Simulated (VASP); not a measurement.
Runs of VASP 6.6.1 on Cd3Se. The structure is that of space group I4/mmm (No. 139), or close to it. The cells are those of the table. 

| cell | gap on the mesh (eV) | pressure (GPa) |
| --- | --- | --- |
| a = 6.781 Å, angles 144.7, 144.7, 50.7°, 4 atoms | none | -4.1 |
| a = 6.869 Å, angles 144.7, 144.7, 50.7°, 4 atoms | none | (b) |
| a = 6.825 Å, angles 144.7, 144.7, 50.7°, 4 atoms | none | -4.6 |
| a = 6.646 Å, angles 144.7, 144.7, 50.7°, 4 atoms | none | (a) |
| a = 6.737 Å, angles 144.7, 144.7, 50.7°, 4 atoms | none | -3.5 |

Alike in all rows: task single point; level PBEsol; potentials or basis VASP PAW PBE potentials, release 64 (Cd, Se); no spin polarisation; k mesh 9 × 9 × 9; cutoff (eV) 520; smearing fermi-dirac 0.05 eV.

Task: Estimate the missing entries.

Result: (a) -2.0; (b) -5.1.

Caveats: the PAW data sets were made with another functional, which shifts forces and pressure a little; the cell stands under tension (at least some runs).

A k mesh can miss the band edges, and the runs leave out spin-orbit coupling on Cd, Se.

A gap of «none» marks levels without a gap at the run's occupations.

Cost: 5 timed runs behind this (PBEsol single point; inputs of 4 atoms) needed 3.5 to 4.9 min of wall time each (median 3.9 min), on one MPI rank of AMD EPYC 9R45 (Zen 5). Launch command: `mpirun -np 1 vasp_std > vasp.out`. The hosts were shared, so the times are rough.
